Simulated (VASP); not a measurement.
# SiTe2 in VASP: further runs

Runs on SiTe2. Level: PBE+D3(BJ). Tasks: single point.

Program: VASP 6.6.1. These are calculated values, not measurements. Logs are shortened: lines on timing, memory, paths and dates and some standing lists are left out, and cuts for length are marked.

### Step 1. The cell of the first run

The cell holds a slab with vacuum, 3 atoms: a = 3.751 Å, b = 3.751 Å, c = 20.250 Å, α = 90.00°, β = 90.00°, γ = 120.00°.

### Step 2. Single point, PBE+D3(BJ)

Contents of INCAR:

```
ALGO = Normal
DIPOL = 0.5 0.5 0.278
EDIFF = 1E-6
ENCUT = 400
GGA = PE
GGA_COMPAT = False
IDIPOL = 3
ISIF = 2
ISMEAR = 0
IVDW = 12
LASPH = True
LCHARG = False
LDIPOL = True
LREAL = False
LWAVE = False
NBANDS = 15
NELM = 120
NELMDL = -8
PREC = Accurate
SIGMA = 0.1
```

Contents of KPOINTS:

```
k-points
0
Gamma
  9 9 1
```

Contents of POSCAR:

```
SiTe2
1.0
    3.7508213318      0.0000000000      0.0000000000
   -1.8754106659      3.2483065584      0.0000000000
    0.0000000000      0.0000000000     20.2497580564
Si Te
1 2
Direct
    0.0000000000      0.0000000000      0.2777751227
    0.3333333333      0.6666666667      0.3580170211
    0.6666666667      0.3333333333      0.1975332243
```

Potentials or basis: VASP PAW PBE potentials, release 64 (Si, Te).

The run is started by

```
> cat potpaw_PBE.64/Si/POTCAR potpaw_PBE.64/Te/POTCAR > POTCAR
> mpirun -np 1 vasp_std > vasp.out
```

OUTCAR:

```text
EDIFF = 1E-6
   ENCUT = 400
   GGA = PE
   ISIF = 2
   ISMEAR = 0
   IVDW = 12
   LASPH = True
   LREAL = False
   NELM = 120
   NELMDL = -8
   PREC = Accurate
 IVDW          = 12

 ion  position               nearest neighbor table
   1  0.000  0.000  0.278-   2 2.71   3 2.71   3 2.71   2 2.71   3 2.71   2 2.71
   2  0.333  0.667  0.358-   1 2.71   1 2.71   1 2.71
   3  0.667  0.333  0.198-   1 2.71   1 2.71   1 2.71

  LATTYP: Found a hexagonal cell.
 ALAT       =     3.7508213318
 C/A-ratio  =     5.3987530370

  Lattice vectors:

 A1 = (   3.7508213318,   0.0000000000,   0.0000000000)
 A2 = (  -1.8754106659,   3.2483065584,   0.0000000000)
 A3 = (   0.0000000000,   0.0000000000,  20.2497580564)

Analysis of symmetry for initial positions (statically):
=====================================================================
 Subroutine PRICEL returns:
 Original cell was already a primitive cell.

 Routine SETGRP: Setting up the symmetry group for a
 hexagonal supercell.

 Subroutine GETGRP returns: Found 12 space group operations
 (whereof  6 operations were pure point group operations)
 out of a pool of 24 trial point group operations.

The static configuration has the point symmetry C_3v.
 The point group associated with its full space group is D_3d.

Analysis of symmetry for dynamics (positions and initial velocities):
=====================================================================
 Subroutine PRICEL returns:
 Original cell was already a primitive cell.

 Routine SETGRP: Setting up the symmetry group for a
 hexagonal supercell.

 Subroutine GETGRP returns: Found 12 space group operations
 (whereof  6 operations were pure point group operations)
 out of a pool of 24 trial point group operations.

The dynamic configuration has the point symmetry C_3v.
 The point group associated with its full space group is D_3d.

 Subroutine INISYM returns: Found 12 space group operations
 (whereof  6 operations are pure point group operations),
 and found     1 'primitive' translations

----------------------------------------------------------------------------------------

                                     Primitive cell

  volume of cell :     246.7194

  direct lattice vectors                    reciprocal lattice vectors
     3.750821332  0.000000000  0.000000000     0.266608274  0.153926359  0.000000000
    -1.875410666  3.248306558  0.000000000     0.000000000  0.307852717  0.000000000
     0.000000000  0.000000000 20.249758056     0.000000000  0.000000000  0.049383306

  length of vectors
     3.750821332  3.750821332 20.249758056     0.307852717  0.307852717  0.049383306

  position of ions in fractional coordinates (direct lattice)
     0.000000000  0.000000000  0.277775123
     0.333333333  0.666666667  0.358017021
     0.666666667  0.333333333  0.197533224

  ion indices of the primitive-cell ions
   primitive index   ion index
                 1           1
                 2           2
                 3           3

----------------------------------------------------------------------------------------

 KPOINTS: k-points

Automatic generation of k-mesh.
 Grid dimensions read from file:
 generate k-points for:    9    9    1

 Generating k-lattice:

  Cartesian coordinates                     Fractional coordinates (reciprocal lattice)
     0.029623142  0.017102929  0.000000000     0.111111111  0.000000000  0.000000000
     0.000000000  0.034205857  0.000000000     0.000000000  0.111111111  0.000000000
     0.000000000  0.000000000  0.049383306     0.000000000  0.000000000  1.000000000

  Length of vectors
     0.034205857  0.034205857  0.049383306

  Shift w.r.t. Gamma in fractional coordinates (k-lattice)
     0.000000000  0.000000000  0.000000000

 Subroutine IBZKPT returns following result:
 ===========================================

 Found     12 irreducible k-points:

 Following reciprocal coordinates:
            Coordinates               Weight
  0.000000  0.000000  0.000000      1.000000
  0.111111 -0.000000  0.000000      6.000000
  0.222222  0.000000  0.000000      6.000000
  0.333333 -0.000000  0.000000      6.000000
  0.444444  0.000000  0.000000      6.000000
  0.111111  0.111111  0.000000      6.000000
  0.222222  0.111111  0.000000     12.000000
  0.333333  0.111111  0.000000     12.000000
  0.444444  0.111111  0.000000      6.000000
  0.222222  0.222222  0.000000      6.000000
  0.333333  0.222222  0.000000     12.000000
  0.333333  0.333333  0.000000      2.000000
   k-points           NKPTS =     12   k-points in BZ     NKDIM =     12   number of bands    NBANDS=     15
   number of dos      NEDOS =    301   number of ions     NIONS =      3
   total plane-waves  NPLWV =  80640
   dimension x,y,z NGX =    24 NGY =   24 NGZ =  140
   dimension x,y,z NGXF=    48 NGYF=   48 NGZF=  280
   ions per type =               1   2
   NGX,Y,Z   is equivalent  to a cutoff of  10.64, 10.64, 11.49 a.u.
   NGXF,Y,Z  is equivalent  to a cutoff of  21.27, 21.27, 22.99 a.u.
 SYSTEM =  unknown system
   PREC   = accura    normal or accurate (medium, high low for compatibility)
   ISTART =      0    job   : 0-new  1-cont  2-samecut
   ICHARG =      2    charge: 1-file 2-atom 10-const
   ISPIN  =      1    spin polarized calculation?
   LNONCOLLINEAR =      F non collinear calculations
   LSORBIT =      F    spin-orbit coupling
   LASPH  =      T    aspherical Exc in radial PAW
   ENCUT  =  400.0 eV  29.40 Ry    5.42 a.u.   6.12  6.12 33.02*2*pi/ulx,y,z
   NELM   =    120;   NELMIN=  2; NELMDL= -8     # of ELM steps
   EDIFF  = 0.1E-05   stopping-criterion for ELM
   LREAL  =      F    real-space projection
   EDIFFG = 0.1E-04   stopping-criterion for IOM
   NSW    =      0    number of steps for IOM
   IBRION =     -1    ionic relax: 0-MD 1-quasi-New 2-CG
   NFREE  =      0    steps in history (QN), initial steepest desc. (CG)
   ISIF   =      2    stress and relaxation
   ISYM   =      2    0-nonsym 1-usesym 2-fastsym
   POTIM  = 0.5000    time-step for ionic-motion
   TEBEG  =    0.0;   TEEND  =   0.0 temperature during run
   PSTRESS=    0.0 pullay stress
   NELECT =      16.0000    total number of electrons
   NUPDOWN=      -1.0000    fix difference up-down
   EMIN   =  10.00;   EMAX   =-10.00  energy-range for DOS
   EFERMI =   0.00;   METHOD = LEGACY
   ISMEAR =     0;   SIGMA  =   0.10  broadening in eV -4-tet -1-fermi 0-gaus
   EFERMI_NEDOS =   21; number of points for ismear=-14 and -15
   IALGO  =     38    algorithm
   IMIX   =      4    mixing-type and parameters
     AMIX     =   0.40;   BMIX     =  1.00
     AMIX_MAG =   1.60;   BMIX_MAG =  1.00
  volume/ion in A,a.u.               =      82.24       554.98
  Fermi-wavevector in a.u.,A,eV,Ry     =   0.657729  1.242928  5.885984  0.432608
  Thomas-Fermi vector in A             =   1.729328
   LORBIT       =      0    0 simple, 1 ext, 2 COOP (PROOUT), +10 PAW based schemes
   GGA     = PE    functional components
   LHFCALC =     F    Hartree Fock is set to
   AEXX    =    0.0000 exact exchange contribution
   IVDW    =    12    specifies the selected vdW correction
   LEPSILON=     F    determine dielectric tensor
   LRPA    =     F    only Hartree local field effects (RPA)
 non-spin polarized calculation
 Gauss-broadening in eV      SIGMA  =   0.10
  energy-cutoff  :      400.00
  volume of cell :      246.72
 maximum number of plane-waves:      4536
   NGX = 13   NGY = 13   NGZ = 67

 dipolmoment           0.000000      0.000000      0.000032 electrons x Angstroem

 number of electron      16.0000002 magnetization

 dipolmoment           0.000000      0.000000     -0.000002 electrons x Angstroem

 Free energy of the ion-electron system (eV)
  ---------------------------------------------------
  ext. energy  EPLUGINS =         0.00000000
  ---------------------------------------------------
  free energy    TOTEN  =       -11.54472731 eV

  energy without entropy =      -11.53459195  energy(sigma->0) =      -11.53965963

 E-fermi :  -0.9410     XC(G=0):  -3.6444

 val. band max:       -0.9410883142   @ k =   0.3333  -0.0000   0.0000
 cond. band min:      -0.7825424581   @ k =   0.4444   0.1111   0.0000
 fundamental gap:      0.1585458561
 Fermi energy:        -0.9410445258

 k-point     1 :       0.0000    0.0000    0.0000
  band No.  band energies     occupation
      1     -14.5834      2.00000
      2     -12.7574      2.00000
      3      -7.2507      2.00000
      4      -3.0833      2.00000
      5      -1.5771      2.00000
      6      -1.5771      2.00000
      7      -0.9770      1.38911
      8      -0.9770      1.38911
      9       0.4003      0.00000
     10       2.1327      0.00000
     11       2.2691      0.00000
     12       2.2691      0.00000
     13       2.9526      0.00000
     14       3.4135      0.00000
     15       3.9963      0.00000

 k-point     2 :       0.1111   -0.0000    0.0000
  band No.  band energies     occupation
      1     -14.4290      2.00000
      2     -12.6388      2.00000
      3      -7.1976      2.00000
      4      -3.0499      2.00000
      5      -2.9581      2.00000
      6      -2.1507      2.00000
      7      -1.7898      2.00000
      8      -0.7782      0.02132
      9       1.0291      0.00000
     10       1.9201      0.00000
     11       2.4752      0.00000
     12       2.9771      0.00000
     13       3.3555      0.00000
     14       3.5757      0.00000
     15       4.1899      0.00000
[... 149 lines left out ...]
      3      -8.9599      2.00000
      4      -6.1081      2.00000
      5      -5.2885      2.00000
      6      -4.6145      2.00000
      7      -2.9250      2.00000
      8      -2.2215      2.00000
      9      -0.2405      0.00000
     10       2.2612      0.00000
     11       3.1244      0.00000
     12       4.0535      0.00000
     13       4.3554      0.00000
     14       5.9359      0.00000
     15       6.1485      0.00000

 k-point    12 :       0.3333    0.3333    0.0000
  band No.  band energies     occupation
      1     -11.6699      2.00000
      2     -11.6699      2.00000
      3      -9.2548      2.00000
      4      -5.6144      2.00000
      5      -5.6144      2.00000
      6      -5.4704      2.00000
      7      -2.5388      2.00000
      8      -2.5388      2.00000
      9      -0.4626      0.00000
     10       2.9565      0.00000
     11       2.9565      0.00000
     12       3.5119      0.00000
     13       6.2300      0.00000
     14       6.2300      0.00000
     15       6.4925      0.00000

------------------------ aborting loop because EDIFF is reached ----------------------------------------

 vacuum level on the upper side and lower side of the slab       (xc-potential included)        -0.109        -0.112

 Edisp (eV)   -0.94563

 E8    (eV) :    -0.4466

  FORCE on cell =-STRESS in cart. coord.  units (eV):
  Direction    XX          YY          ZZ          XY          YZ          ZX
  --------------------------------------------------------------------------------------
  -------------------------------------------------------------------------------------
  Total      -0.01375    -0.01375     0.01742     0.00000     0.00000     0.00000
  in kB      -0.08927    -0.08927     0.11313     0.00000     0.00000     0.00000
  external pressure =       -0.02 kB  Pullay stress =        0.00 kB

 VOLUME and BASIS-vectors are now :
 -----------------------------------------------------------------------------
  energy-cutoff  :      400.00
  volume of cell :      246.72
      direct lattice vectors                 reciprocal lattice vectors
     3.750821332  0.000000000  0.000000000     0.266608274  0.153926359  0.000000000
    -1.875410666  3.248306558  0.000000000     0.000000000  0.307852717  0.000000000
     0.000000000  0.000000000 20.249758056     0.000000000  0.000000000  0.049383306

 POSITION                                       TOTAL-FORCE (eV/Angst)
 -----------------------------------------------------------------------------------
      0.00000      0.00000      5.62488        -0.000000      0.000000      0.000000
     -0.00000      2.16554      7.24976         0.000000     -0.000000      0.011573
      1.87541      1.08277      4.00000        -0.000000      0.000000     -0.011573
 -----------------------------------------------------------------------------------
    total drift:                               -0.000000      0.000000     -0.000013

  FREE ENERGIE OF THE ION-ELECTRON SYSTEM (eV)
  ---------------------------------------------------
  free  energy   TOTEN  =       -12.4903611544 eV

  energy  without entropy=      -12.4802257997  energy(sigma->0) =      -12.48529348

 vacuum level on the upper side and lower side of the slab         3.624         3.621
```

It took 44 s on 1 thread of Intel Xeon 8481C, shared host; peak memory 0.27 GiB.

What came out:

```yaml
Free_energy: -12.4904 eV
Largest_force: 0.012 eV/Å
Band_gap_on_the_k_mesh: zero (bands 8 and 9 overlap by 0.70 eV)
Dispersion_energy_per_atom: -0.315 eV
```

Forces in eV/Å, atoms in the order of the input:
```
Si   0.000  0.000  0.000
Te   0.000  0.000  0.012
Te   0.000  0.000 -0.012
```

Levels at points of the mesh, in eV from the Fermi level:
| k point | band 6 | band 7 | band 8 | band 9 | band 10 | band 11 |
| --- | --- | --- | --- | --- | --- | --- |
| (0.00, 0.00, 0.00) | -0.64 | -0.04 | -0.04 | 1.34 | 3.07 | 3.21 |

Caveat: spin-orbit coupling is left out, which moves the levels of the heavy elements.

### Step 3. Single point, PBE+D3(BJ)

This run uses another cell than the first one.

Contents of INCAR:

```
PREC     = Accurate       # precision mode
ENCUT    = 400            # plane-wave cutoff, eV
EDIFF    = 1E-6           # SCF threshold, eV
ISMEAR   = 0              # smearing method
SIGMA    = 0.1            # smearing width, eV
LREAL    = F              # projectors in reciprocal space
LASPH    = T              # aspherical terms in the spheres
NELM     = 120            # most SCF steps
ALGO     = Normal         # electronic algorithm
ISIF     = 2              # what is computed and relaxed
LWAVE    = F              # write WAVECAR
LCHARG   = F              # write CHGCAR
LDIPOL   = T            
IDIPOL   = 3            
DIPOL    = 0.5 0.5 0.500
GGA      = PE             # functional
IVDW     = 12             # dispersion correction
NBANDS   = 15             # bands
GGA_COMPAT= F            
NELMDL   = -8
```

Contents of KPOINTS:

```
regular mesh
0
Gamma
  6 6 1
```

Contents of POSCAR:

```
SiTe2
1.0
    3.4157025600      0.0000000000      0.0000000000
   -1.7078512800      2.9580851887      0.0000000000
    0.0000000000      0.0000000000     32.0000000000
Si Te
1 2
Direct
    0.0000000000      0.0000000000      0.5000000000
    0.3333333333      0.6666666667      0.5452666548
    0.6666666667      0.3333333333      0.4547333452
```

Potentials or basis: VASP PAW PBE potentials, release 64 (Si, Te).

The run is started by

```
> cat potpaw_PBE.64/Si/POTCAR potpaw_PBE.64/Te/POTCAR > POTCAR
> mpirun -np 1 vasp_std > vasp.out
```

Wall time 65 s (1 thread of Intel Xeon 8481C, shared host); peak memory 0.33 GiB.

It converged, with:

```
Free energy                : -10.7416 eV
Largest force              : 4.219 eV/Å
Band gap on the k mesh     : zero (bands 8 and 9 overlap by 1.14 eV)
Dispersion energy per atom : -0.394 eV
```

Forces in eV/Å, atoms in the order of the input:
```
Si   0.000  0.000  0.000
Te   0.000  0.000  4.219
Te   0.000  0.000 -4.219
```

Levels at points of the mesh, in eV from the Fermi level:
```csv
k point,band 5,band 6,band 7,band 8,band 9,band 10,band 11,band 12
"(0.00, 0.00, 0.00)",-0.86,-0.86,-0.17,-0.17,2.87,3.26,3.81,4.07
"(0.50, 0.00, 0.00)",-4.03,-3.82,-2.18,-0.84,-0.82,2.75,2.83,4.68
```

Caveat: spin-orbit coupling is left out, which moves the levels of the heavy elements.

### Step 4. Single point, PBE+D3(BJ)

This run uses another cell than the first one.

Contents of INCAR:

```
  ALGO = Normal
  DIPOL = 0.5 0.5 0.500
  EDIFF = 1E-6
  ENCUT = 400
  GGA = PE
  GGA_COMPAT = F
  IDIPOL = 3
  ISIF = 2
  ISMEAR = 0
  IVDW = 12
  LASPH = T
  LCHARG = T
  LDIPOL = T
  LELF = T
  LREAL = F
  LVACPOTAV = T
  LVHAR = T
  LWAVE = F
  NBANDS = 15
  NELM = 120
  NELMDL = -8
  PREC = Accurate
  SIGMA = 0.1
```

Contents of KPOINTS:

```
k-points
0
Gamma
  6 6 1
```

Contents of POSCAR:

```
SiTe2
1.0
    3.7447296399      0.0000000000      0.0000000000
   -1.8723648199      3.2430309984      0.0000000000
    0.0000000000      0.0000000000     32.0000000000
Si Te
1 2
Direct
    0.0000000000      0.0000000000      0.5000000000
    0.3333333333      0.6666666667      0.5508899203
    0.6666666667      0.3333333333      0.4491100797
```

The run is started by

```
> cat potpaw_PBE.64/Si/POTCAR potpaw_PBE.64/Te/POTCAR > POTCAR
> mpirun -np 1 vasp_std > vasp.out
```

Run time: 41 s. Hardware: 1 thread of Intel Xeon 8481C, shared host; peak memory 0.33 GiB.

It converged, with:

| Quantity | Value |
| --- | --- |
| Free energy | -12.4855 eV |
| Largest force | 0.024 eV/Å |
| Band gap on the k mesh | zero (bands 8 and 9 overlap by 0.69 eV) |
| Dispersion energy per atom | -0.316 eV |
| Work function of the upper face | 4.65 eV |
| Work function of the lower face | 4.65 eV |

Forces on the atoms (eV/Å):
```
Si   0.000  0.000  0.000
Te   0.000  0.000  0.024
Te   0.000  0.000 -0.024
```

Levels at points of the mesh, in eV from the Fermi level:
```
           k point  band 4  band 5  band 6  band 7  band 8  band 9  band 10  band 11  band 12  band 13
(0.00, 0.00, 0.00)   -2.18   -0.62   -0.62   -0.04   -0.04    1.36     3.09     3.21     3.21     3.89
(0.50, 0.00, 0.00)   -5.65   -3.17   -2.87   -1.70   -0.65   -0.58     2.72     3.46     4.10     4.36
```

Caveat: spin-orbit coupling is left out, which moves the levels of the heavy elements.

### Step 5. Single point, PBE+D3(BJ)

This run uses another cell than the first one.

Contents of INCAR:

```
ALGO     = Normal         # electronic algorithm
DIPOL    = 0.5 0.5 0.500
EDIFF    = 1E-6           # SCF threshold, eV
ENCUT    = 400            # plane-wave cutoff, eV
GGA      = PE             # functional
GGA_COMPAT= F            
IDIPOL   = 3            
ISIF     = 2              # what is computed and relaxed
ISMEAR   = 0              # smearing method
IVDW     = 12             # dispersion correction
LASPH    = T              # aspherical terms in the spheres
LCHARG   = T              # write CHGCAR
LDIPOL   = T            
LELF     = T              # ELF
LREAL    = F              # projectors in reciprocal space
LVACPOTAV= T            
LVHAR    = T            
LWAVE    = F              # write WAVECAR
NBANDS   = 15             # bands
NELM     = 120            # most SCF steps
NELMDL   = -8           
PREC     = Accurate       # precision mode
SIGMA    = 0.1            # smearing width, eV
```

Contents of KPOINTS:

```
k-points
0
Gamma
  15 15 1
```

POSCAR is that of step 4.

The run is started by

```
> cat potpaw_PBE.64/Si/POTCAR potpaw_PBE.64/Te/POTCAR > POTCAR
> mpirun -np 1 vasp_std > vasp.out
```

Wall time 2.7 min (1 thread of Intel Xeon 8481C, shared host); peak memory 0.38 GiB.

Results (log left out):

```
Free energy                     : -12.4742 eV
Band gap on the k mesh          : zero (bands 8 and 9 overlap by 0.73 eV)
Dispersion energy per atom      : -0.316 eV
Work function of the upper face : 4.78 eV
Work function of the lower face : 4.78 eV
```

Levels at points of the mesh, in eV from the Fermi level:
| k point | band 6 | band 7 | band 8 | band 9 | band 10 | band 11 |
| --- | --- | --- | --- | --- | --- | --- |
| (0.00, 0.00, 0.00) | -0.49 | 0.11 | 0.11 | 1.49 | 3.23 | 3.34 |

Caveat: spin-orbit coupling is left out, which moves the levels of the heavy elements.

### Step 6. The runs side by side

| cell | k mesh | gap on the mesh (eV) | largest force (eV/Å) | work function (eV) |
| --- | --- | --- | --- | --- |
| a = 3.751, b = 3.751, c = 20.250 Å, angles 90.0, 90.0, 120.0°, 3 atoms, atomic positions A | 9 × 9 × 1 | none | 0.01 | - |
| a = 3.416, b = 3.416, c = 32.000 Å, angles 90.0, 90.0, 120.0°, 3 atoms, atomic positions B | 6 × 6 × 1 | none | 4.22 | - |
| a = 3.745, b = 3.745, c = 32.000 Å, angles 90.0, 90.0, 120.0°, 3 atoms, atomic positions C | 6 × 6 × 1 | none | 0.02 | 4.65 |
| a = 3.745, b = 3.745, c = 32.000 Å, angles 90.0, 90.0, 120.0°, 3 atoms, atomic positions C | 15 × 15 × 1 | none | - | 4.78 |

Alike in all rows: task single point; level PBE+D3(BJ); potentials or basis VASP PAW PBE potentials, release 64 (Si, Te); no spin polarisation; cutoff (eV) 400; smearing gaussian 0.1 eV.

Caveats: spin-orbit coupling is left out, which moves the levels of the heavy elements.

Total energies depend on the potentials used, so only differences within one code and one set of settings carry meaning.

The gap in the log of VASP goes by the Fermi energy; the results here count the filled bands.